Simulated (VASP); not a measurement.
# TaC (Fm-3m) in VASP: further runs

Aim: see how the results for TaC move with the level of theory and the settings. Levels: revPBE+D3(BJ), revPBE+D4, BLYP+D3(BJ), BLYP+D4. Tasks: relaxation of cell and atoms.

Everything below comes from runs of VASP 6.6.1. Logs are shortened: lines on timing, memory, paths and dates and some standing lists are left out, and cuts for length are marked.

**1. The cell of the first run**

It takes space group Fm-3m (No. 225, cubic). The conventional cell has a = 4.446 Å, b = 4.446 Å, c = 4.446 Å, α = 90.00°, β = 90.00°, γ = 90.00°. Ta (site symmetry m-3m) has 6 C at 2.22 Å within 2.9 Å. C (site symmetry m-3m) has 6 Ta at 2.22 Å within 2.9 Å.

**2. Relaxation of cell and atoms, revPBE+D3(BJ)**

File INCAR:

```
SYSTEM = TaC
PREC = Accurate ; ENCUT = 600
EDIFF = 1E-7 ; ISMEAR = -1
SIGMA = 0.05 ; LREAL = .FALSE.
LASPH = .TRUE. ; NELM = 120
ALGO = Normal ; ISIF = 3
LWAVE = .FALSE. ; LCHARG = .FALSE.
GGA = RE ; IVDW = 12
IBRION = 2 ; NSW = 60
EDIFFG = -0.01 ; GGA_COMPAT = .FALSE.
NELMIN = 4
```

File KPOINTS:

```
regular mesh
0
G
  10 10 10
  0 0 0
```

File POSCAR:

```
TaC
1.0
    0.0000000000      2.2230000000      2.2230000000
    2.2230000000      0.0000000000      2.2230000000
    2.2230000000      2.2230000000      0.0000000000
Ta C
1 1
Direct
    0.0000000000      0.0000000000      0.0000000000
    0.5000000000      0.5000000000      0.5000000000
```

Potentials or basis: VASP PAW PBE potentials, release 64 (Ta_pv, C).

Launch:

```sh
$ cat potpaw_PBE.64/Ta_pv/POTCAR potpaw_PBE.64/C/POTCAR > POTCAR
$ mpirun -np 1 vasp_std > vasp.out
```

OUTCAR:

```text
SYSTEM = TaC
   PREC = Accurate
   ENCUT = 600
   EDIFF = 1E-7
   ISMEAR = -1
   LREAL = .FALSE.
   LASPH = .TRUE.
   NELM = 120
   ISIF = 3
   GGA = RE
   IVDW = 12
   IBRION = 2
   NSW = 60
   EDIFFG = -0.01
   NELMIN = 4
 IVDW          = 12

 ion  position               nearest neighbor table
   1  0.000  0.000  0.000-   2 2.22   2 2.22   2 2.22   2 2.22   2 2.22   2 2.22
   2  0.500  0.500  0.500-   1 2.22   1 2.22   1 2.22   1 2.22   1 2.22   1 2.22

  LATTYP: Found a face centered cubic cell.
 ALAT       =     4.4460000000

  Lattice vectors:

 A1 = (   0.0000000000,   2.2230000000,   2.2230000000)
 A2 = (   2.2230000000,   0.0000000000,   2.2230000000)
 A3 = (   2.2230000000,   2.2230000000,   0.0000000000)

Analysis of symmetry for initial positions (statically):
=====================================================================
 Subroutine PRICEL returns:
 Original cell was already a primitive cell.

 Routine SETGRP: Setting up the symmetry group for a
 face centered cubic supercell.

 Subroutine GETGRP returns: Found 48 space group operations
 (whereof 48 operations were pure point group operations)
 out of a pool of 48 trial point group operations.

The static configuration has the point symmetry O_h .

Analysis of symmetry for dynamics (positions and initial velocities):
=====================================================================
 Subroutine PRICEL returns:
 Original cell was already a primitive cell.

 Routine SETGRP: Setting up the symmetry group for a
 face centered cubic supercell.

 Subroutine GETGRP returns: Found 48 space group operations
 (whereof 48 operations were pure point group operations)
 out of a pool of 48 trial point group operations.

The dynamic configuration has the point symmetry O_h .

 Subroutine INISYM returns: Found 48 space group operations
 (whereof 48 operations are pure point group operations),
 and found     1 'primitive' translations

----------------------------------------------------------------------------------------

                                     Primitive cell

  volume of cell :      21.9709

  direct lattice vectors                    reciprocal lattice vectors
     0.000000000  2.223000000  2.223000000    -0.224921278  0.224921278  0.224921278
     2.223000000  0.000000000  2.223000000     0.224921278 -0.224921278  0.224921278
     2.223000000  2.223000000  0.000000000     0.224921278  0.224921278 -0.224921278

  length of vectors
     3.143796749  3.143796749  3.143796749     0.389575080  0.389575080  0.389575080

  position of ions in fractional coordinates (direct lattice)
     0.000000000  0.000000000  0.000000000
     0.500000000  0.500000000  0.500000000
[... 72 lines left out ...]
   LNONCOLLINEAR =      F non collinear calculations
   LSORBIT =      F    spin-orbit coupling
   LASPH  =      T    aspherical Exc in radial PAW
   ENCUT  =  600.0 eV  44.10 Ry    6.64 a.u.   6.28  6.28  6.28*2*pi/ulx,y,z
   NELM   =    120;   NELMIN=  4; NELMDL= -5     # of ELM steps
   EDIFF  = 0.1E-06   stopping-criterion for ELM
   LREAL  =      F    real-space projection
   EDIFFG = -.1E-01   stopping-criterion for IOM
   NSW    =     60    number of steps for IOM
   IBRION =      2    ionic relax: 0-MD 1-quasi-New 2-CG
   NFREE  =      1    steps in history (QN), initial steepest desc. (CG)
   ISIF   =      3    stress and relaxation
   ISYM   =      2    0-nonsym 1-usesym 2-fastsym
   POTIM  = 0.5000    time-step for ionic-motion
   TEBEG  =    0.0;   TEEND  =   0.0 temperature during run
   PSTRESS=    0.0 pullay stress
   NELECT =      15.0000    total number of electrons
   NUPDOWN=      -1.0000    fix difference up-down
   EMIN   =  10.00;   EMAX   =-10.00  energy-range for DOS
   EFERMI =   0.00;   METHOD = LEGACY
   ISMEAR =    -1;   SIGMA  =   0.05  broadening in eV -4-tet -1-fermi 0-gaus
   EFERMI_NEDOS =   21; number of points for ismear=-14 and -15
   IALGO  =     38    algorithm
   IMIX   =      4    mixing-type and parameters
     AMIX     =   0.40;   BMIX     =  1.00
     AMIX_MAG =   1.60;   BMIX_MAG =  1.00
  volume/ion in A,a.u.               =      10.99        74.13
  Fermi-wavevector in a.u.,A,eV,Ry     =   1.441526  2.724089 28.272865  2.077997
  Thomas-Fermi vector in A             =   2.560148
   LORBIT       =      0    0 simple, 1 ext, 2 COOP (PROOUT), +10 PAW based schemes
   GGA     = RE    functional components
   LHFCALC =     F    Hartree Fock is set to
   AEXX    =    0.0000 exact exchange contribution
   IVDW    =    12    specifies the selected vdW correction
   LEPSILON=     F    determine dielectric tensor
   LRPA    =     F    only Hartree local field effects (RPA)
 conjugate gradient relaxation of ions
 non-spin polarized calculation
  energy-cutoff  :      600.00
  volume of cell :       21.97
 maximum number of plane-waves:       754
 NGX is ok and might be reduce to    28
   NGX = 13   NGY = 13   NGZ = 13

--------------------------------------- Ionic step        1  -------------------------------------------

 number of electron      14.9999999 magnetization

 Free energy of the ion-electron system (eV)
  ---------------------------------------------------
  ext. energy  EPLUGINS =         0.00000000
  ---------------------------------------------------
  free energy    TOTEN  =       -21.38506339 eV

  energy without entropy =      -21.38266618  energy(sigma->0) =      -21.38386478

------------------------ aborting loop because EDIFF is reached ----------------------------------------

 Edisp (eV)   -1.71500

 E8    (eV) :    -1.2301
[... 71 lines left out ...]
--------------------------------------- Ionic step        3  -------------------------------------------

 number of electron      14.9999999 magnetization

 Free energy of the ion-electron system (eV)
  ---------------------------------------------------
  ext. energy  EPLUGINS =         0.00000000
  ---------------------------------------------------
  free energy    TOTEN  =       -21.37121505 eV

  energy without entropy =      -21.36886957  energy(sigma->0) =      -21.37004231

 E-fermi :   8.5767     XC(G=0): -13.2455

 val. band max:        8.5397467499   @ k =   0.2000   0.0000   0.0000
 cond. band min:       8.7432461790   @ k =  -0.4000   0.3000   0.0000
 fundamental gap:      0.2034994291
 Fermi energy:         8.5766760796

 k-point     1 :       0.0000    0.0000    0.0000
  band No.  band energies     occupation
      1     -26.4260      2.00000
      2     -26.4260      2.00000
      3     -26.4260      2.00000
      4      -6.3429      2.00000
      5       7.2700      2.00000
      6       7.2700      2.00000
      7       7.2700      2.00000
      8       8.1272      1.99975
      9       8.1272      1.99975
     10       8.1272      1.99975
     11       9.2964      0.00000
[... 309 lines left out ...]
 k-point    24 :       0.4000    0.3000    0.0000
  band No.  band energies     occupation
      1     -26.9756      2.00000
      2     -26.6488      2.00000
      3     -26.6258      2.00000
      4      -3.9684      2.00000
      5       2.5340      2.00000
      6       4.2127      2.00000
      7       5.8805      2.00000
      8       6.7581      2.00000
      9      11.4304      0.00000
     10      12.7365      0.00000
     11      12.9582      0.00000

 [... further k-points ...]

------------------------ aborting loop because EDIFF is reached ----------------------------------------

 Edisp (eV)   -1.73057

 E8    (eV) :    -1.2414
[... 25 lines left out ...]
  FREE ENERGIE OF THE ION-ELECTRON SYSTEM (eV)
  ---------------------------------------------------
  free  energy   TOTEN  =       -23.1017825865 eV

  energy  without entropy=      -23.0994370994  energy(sigma->0) =      -23.10060984

 reached required accuracy - stopping structural energy minimisation
```

OSZICAR:

```text
N       E                     dE             d eps       ncg     rms          rms(c)
DAV:   1     0.855457445426E+02    0.85546E+02   -0.89137E+03  1034   0.148E+03
DAV:   2    -0.212120872342E+02   -0.10676E+03   -0.10158E+03  1196   0.341E+02
DAV:   3    -0.247193278816E+02   -0.35072E+01   -0.34541E+01  1358   0.536E+01
DAV:   4    -0.247706510851E+02   -0.51323E-01   -0.51059E-01  1243   0.571E+00
[... 25 lines left out ...]
DAV:   4    -0.213712058734E+02    0.18558E-03   -0.63101E-04  1234   0.301E-01    0.856E-02
DAV:   5    -0.213712151692E+02   -0.92958E-05   -0.50589E-05  1194   0.738E-02    0.977E-03
DAV:   6    -0.213712148689E+02    0.30032E-06   -0.20110E-06  1167   0.163E-02    0.531E-03
DAV:   7    -0.213712150918E+02   -0.22295E-06   -0.47564E-08   622   0.278E-03    0.475E-04
DAV:   8    -0.213712150536E+02    0.38247E-07   -0.54095E-09   535   0.893E-04
   3 F= -.23101783E+02 E0= -.23100610E+02  d E =-.172096E-02
```

CONTCAR:

```text
TaC
   1.00000000000000
    -0.0000000000000000    2.2166808412445196    2.2166808412445196
     2.2166808412445196   -0.0000000000000000    2.2166808412445196
     2.2166808412445196    2.2166808412445196    0.0000000000000000
  Ta              C
     1     1
Direct
     0.0000000000000000    0.0000000000000000    0.0000000000000000
     0.5000000000000000    0.5000000000000000    0.5000000000000000

  0.00000000E+00  0.00000000E+00  0.00000000E+00
  0.00000000E+00  0.00000000E+00  0.00000000E+00
```

Run time: 50 s. Hardware: 1 thread of Intel Xeon 8259CL, shared host; peak memory 0.15 GiB.

Results:

- Free energy: -23.1018 eV
- Relaxed volume: 10.89 Å³/atom
- Relaxed cell: a = 3.135 Å, b = 3.135 Å, c = 3.135 Å, α = 60.00°, β = 60.00°, γ = 60.00°
- Space group after relaxing (to 0.1 Å): Fm-3m (No. 225)
- Energy gained by relaxing: 0.9 meV/atom
- Ionic steps: 3
- Pressure after relaxing: 0.0 GPa
- Band gap on the k mesh: zero (an odd number of electrons rules out a gap without spin polarisation)
- Dispersion energy per atom: -0.865 eV

The path:
```tsv
step	energy change (eV)	largest force (eV/Å)	pressure (GPa)	volume (Å³)
1	0.0000	0.0000	-2.90	21.97
2	0.0081	0.0000	7.32	21.35
3	-0.0017	0.0000	0.00	21.78
```

Final structure:
```xyz
2
Lattice="0.0000 2.2167 2.2167 2.2167 0.0000 2.2167 2.2167 2.2167 0.0000" Properties=species:S:1:pos:R:3 pbc="T T T"
Ta    0.0000    0.0000    0.0000
C     2.2167    2.2167    2.2167
```

Levels at points of the mesh, in eV from the Fermi level:
```tsv
k point	band 4	band 5	band 6	band 7	band 8	band 9	band 10	band 11
(0.00, 0.00, 0.00)	-14.92	-1.31	-1.31	-1.31	-0.45	-0.45	-0.45	0.72
(0.50, 0.00, 0.00)	-10.40	-8.80	-5.52	-5.52	2.85	2.85	3.85	5.47
(0.50, 0.50, 0.00)	-12.82	-4.61	-4.59	-1.74	-1.74	2.72	4.25	4.25
```

Caveat: the PAW data sets were made with another functional, which shifts forces and pressure a little; spin-orbit coupling is left out, which moves the levels of the heavy elements; an odd number of electrons without spin polarisation forces a metal; a magnetic or distorted state may lie lower.

**3. Relaxation of cell and atoms, revPBE+D4**

File INCAR:

```
SYSTEM = TaC
PREC = Accurate
ENCUT = 600
EDIFF = 1E-7
ISMEAR = -1
SIGMA = 0.05
LREAL = .FALSE.
LASPH = .TRUE.
NELM = 120
ALGO = Normal
ISIF = 3
LWAVE = .FALSE.
LCHARG = .FALSE.
GGA = RE
IVDW = 13
IBRION = 2
NSW = 60
EDIFFG = -0.01
GGA_COMPAT = .FALSE.
NELMIN = 4
```

KPOINTS is that of step 2.

POSCAR is that of step 2.

Potentials or basis: VASP PAW PBE potentials, release 64 (Ta_pv, C).

Launch:

```sh
$ cat potpaw_PBE.64/Ta_pv/POTCAR potpaw_PBE.64/C/POTCAR > POTCAR
$ mpirun -np 1 vasp_std > vasp.out
```

OUTCAR:

```text
SYSTEM = TaC
   PREC = Accurate
   ENCUT = 600
   EDIFF = 1E-7
   ISMEAR = -1
   LREAL = .FALSE.
   LASPH = .TRUE.
   NELM = 120
   ISIF = 3
   GGA = RE
   IVDW = 13
   IBRION = 2
   NSW = 60
   EDIFFG = -0.01
   NELMIN = 4

 ion  position               nearest neighbor table
   1  0.000  0.000  0.000-   2 2.22   2 2.22   2 2.22   2 2.22   2 2.22   2 2.22
   2  0.500  0.500  0.500-   1 2.22   1 2.22   1 2.22   1 2.22   1 2.22   1 2.22

  LATTYP: Found a face centered cubic cell.
 ALAT       =     4.4460000000

  Lattice vectors:

 A1 = (   0.0000000000,   2.2230000000,   2.2230000000)
 A2 = (   2.2230000000,   0.0000000000,   2.2230000000)
 A3 = (   2.2230000000,   2.2230000000,   0.0000000000)

Analysis of symmetry for initial positions (statically):
=====================================================================
 Subroutine PRICEL returns:
 Original cell was already a primitive cell.

 Routine SETGRP: Setting up the symmetry group for a
 face centered cubic supercell.

 Subroutine GETGRP returns: Found 48 space group operations
 (whereof 48 operations were pure point group operations)
 out of a pool of 48 trial point group operations.

The static configuration has the point symmetry O_h .

Analysis of symmetry for dynamics (positions and initial velocities):
=====================================================================
 Subroutine PRICEL returns:
 Original cell was already a primitive cell.

[... 153 lines left out ...]
  ---------------------------------------------------
  free energy    TOTEN  =       -21.38506339 eV

  energy without entropy =      -21.38266618  energy(sigma->0) =      -21.38386478

------------------------ aborting loop because EDIFF is reached ----------------------------------------

  DFT-D4 for vdW energy calculation

  Edisp (eV):   -1.00687
[... 71 lines left out ...]
--------------------------------------- Ionic step        3  -------------------------------------------

 number of electron      15.0000000 magnetization

 Free energy of the ion-electron system (eV)
  ---------------------------------------------------
  ext. energy  EPLUGINS =         0.00000000
  ---------------------------------------------------
  free energy    TOTEN  =       -21.39331839 eV

  energy without entropy =      -21.39088030  energy(sigma->0) =      -21.39209935

 E-fermi :   8.4261     XC(G=0): -13.1652

 val. band max:        8.3892730833   @ k =   0.2000   0.0000   0.0000
 cond. band min:       8.5863849335   @ k =  -0.4000   0.3000   0.0000
 fundamental gap:      0.1971118502
 Fermi energy:         8.4260937059

 k-point     1 :       0.0000    0.0000    0.0000
  band No.  band energies     occupation
      1     -26.6260      2.00000
      2     -26.6260      2.00000
      3     -26.6260      2.00000
      4      -6.3901      2.00000
      5       7.1443      2.00000
      6       7.1443      2.00000
      7       7.1443      2.00000
      8       7.9829      1.99972
      9       7.9829      1.99972
     10       7.9829      1.99972
     11       9.1252      0.00000
[... 309 lines left out ...]
 k-point    24 :       0.4000    0.3000    0.0000
  band No.  band energies     occupation
      1     -27.1450      2.00000
      2     -26.8368      2.00000
      3     -26.8151      2.00000
      4      -4.0431      2.00000
      5       2.4328      2.00000
      6       4.1301      2.00000
      7       5.7530      2.00000
      8       6.6228      2.00000
      9      11.2132      0.00000
     10      12.4915      0.00000
     11      12.7129      0.00000

 [... further k-points ...]

------------------------ aborting loop because EDIFF is reached ----------------------------------------

  DFT-D4 for vdW energy calculation

  Edisp (eV):   -0.99959
[... 25 lines left out ...]
  FREE ENERGIE OF THE ION-ELECTRON SYSTEM (eV)
  ---------------------------------------------------
  free  energy   TOTEN  =       -22.3929107852 eV

  energy  without entropy=      -22.3904726986  energy(sigma->0) =      -22.39169174

 reached required accuracy - stopping structural energy minimisation
```

OSZICAR:

```text
N       E                     dE             d eps       ncg     rms          rms(c)
DAV:   1     0.855457445426E+02    0.85546E+02   -0.89137E+03  1034   0.148E+03
DAV:   2    -0.212120872342E+02   -0.10676E+03   -0.10158E+03  1196   0.341E+02
DAV:   3    -0.247193278816E+02   -0.35072E+01   -0.34541E+01  1358   0.536E+01
[... 26 lines left out ...]
DAV:   4    -0.213932986566E+02    0.88327E-04   -0.35011E-04  1234   0.223E-01    0.676E-02
DAV:   5    -0.213933182838E+02   -0.19627E-04   -0.29621E-05  1186   0.565E-02    0.731E-03
DAV:   6    -0.213933185893E+02   -0.30550E-06   -0.11726E-06  1164   0.124E-02    0.398E-03
DAV:   7    -0.213933183613E+02    0.22804E-06   -0.30252E-08   571   0.224E-03    0.344E-04
DAV:   8    -0.213933183894E+02   -0.28135E-07   -0.35289E-09   535   0.727E-04
   3 F= -.22392911E+02 E0= -.22391692E+02  d E =-.977170E-03
```

CONTCAR:

```text
TaC
   1.00000000000000
     0.0000000000000000    2.2278597370098816    2.2278597370098816
     2.2278597370098816   -0.0000000000000000    2.2278597370098816
     2.2278597370098816    2.2278597370098816    0.0000000000000000
  Ta              C
     1     1
Direct
     0.0000000000000000    0.0000000000000000    0.0000000000000000
     0.5000000000000000    0.5000000000000000    0.5000000000000000

  0.00000000E+00  0.00000000E+00  0.00000000E+00
  0.00000000E+00  0.00000000E+00  0.00000000E+00
```

Run time: 48 s. Hardware: 1 thread of Intel Xeon 8259CL, shared host; peak memory 0.15 GiB.

What came out:

* Free energy: -22.3929 eV
* Relaxed volume: 11.06 Å³/atom
* Relaxed cell: a = 3.151 Å, b = 3.151 Å, c = 3.151 Å, α = 60.00°, β = 60.00°, γ = 60.00°
* Space group after relaxing (to 0.1 Å): Fm-3m (No. 225)
* Energy gained by relaxing: 0.5 meV/atom
* Ionic steps: 3
* Pressure after relaxing: 0.0 GPa
* Band gap on the k mesh: zero (an odd number of electrons rules out a gap without spin polarisation)
* Dispersion energy per atom: -0.500 eV

Step by step:
| step | energy change (eV) | largest force (eV/Å) | pressure (GPa) | volume (Å³) |
| --- | --- | --- | --- | --- |
| 1 | 0.0000 | 0.0000 | 2.21 | 21.97 |
| 2 | 0.0044 | 0.0000 | -4.95 | 22.46 |
| 3 | -0.0010 | 0.0000 | 0.00 | 22.12 |

Final structure:
```
Ta C
1.0
     0.00000    2.22786    2.22786
     2.22786    0.00000    2.22786
     2.22786    2.22786    0.00000
Ta C
1 1
Cartesian
  0.0000 0.0000 0.0000
  2.2279 2.2279 2.2279
```

Levels at points of the mesh, in eV from the Fermi level:
| k point | band 5 | band 6 | band 7 | band 8 | band 9 | band 10 | band 11 |
| --- | --- | --- | --- | --- | --- | --- | --- |
| (0.00, 0.00, 0.00) | -1.28 | -1.28 | -1.28 | -0.44 | -0.44 | -0.44 | 0.70 |
| (0.50, 0.00, 0.00) | -8.70 | -5.44 | -5.44 | 2.78 | 2.78 | 3.76 | 5.41 |
| (0.50, 0.50, 0.00) | -4.60 | -4.50 | -1.74 | -1.74 | 2.66 | 4.15 | 4.15 |

Caveat: the PAW data sets were made with another functional, which shifts forces and pressure a little; spin-orbit coupling is left out, which moves the levels of the heavy elements; an odd number of electrons without spin polarisation forces a metal; a magnetic or distorted state may lie lower. Zero-point motion and thermal expansion aren't in these numbers.

(Part 1 of 2 ends here.)

The gap in the log of VASP goes by the Fermi energy; the results here count the filled bands.